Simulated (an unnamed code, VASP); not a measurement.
## One calculation of Mo, two programs

```
Mo
1.0
    -1.37117   -2.37493    0.00000
     1.37117   -2.37493    0.00000
     0.00000    0.00000   12.96828
Mo
4
Cartesian
  0.0000 0.0000 8.7222
  0.0000 0.0000 1.2460
  0.0000 0.0000 3.7381
  0.0000 0.0000 6.2302
```

Alike in both runs: task single point; functional PBEsol; k mesh 25 × 25 × 6; occupations gaussian, width 0.15 eV; no spin polarisation.

|  | VASP | unnamed code |
| --- | --- | --- |
| version | VASP 6.6.1 | unnamed code |
| potentials or method | VASP PAW PBE potentials, release 64 (Mo_sv) | scalar-relativistic, plane waves, PAW |
| plane-wave cutoff (eV) | 520 | 420 |
| valence electrons in the cell | 56 | 56 |

```tsv
	VASP	unnamed code	unnamed code less VASP
gap on the k mesh at the Fermi level (eV)	none	none	-
pressure (GPa)	-3.5	-3.9	-0.36
traceless stress, the component that is largest in VASP (GPa)	1.46	1.37	-0.088
rms of the force components (eV/Å)	0.250	0.254	+0.0034
```

VASP's potentials were made for PBE, not for PBEsol. Atom by atom the forces differ by 0.013 eV/Å (rms over components). A gap of «none» marks a metal or a gap that the smearing closes.

Cost of the runs:

|  | VASP | unnamed code |
| --- | --- | --- |
| wall time | not given | 18 s |
| run on | 1 core | 2 threads |
| processor | Intel Xeon 6975P-C (Granite Rapids) | Arm Neoverse V2 |
| launch command | `mpirun -np 1 vasp_std > vasp.out` | `dft run input.yaml --threads 2 --pin off --max-ram 5120MiB --backend cpu --events-out ev --progress --plain --runs-dir out` |

Each time is that of a single run on a shared host, so it is rough. A run may also have computed things that aren't shown. The unnamed code was a development build.
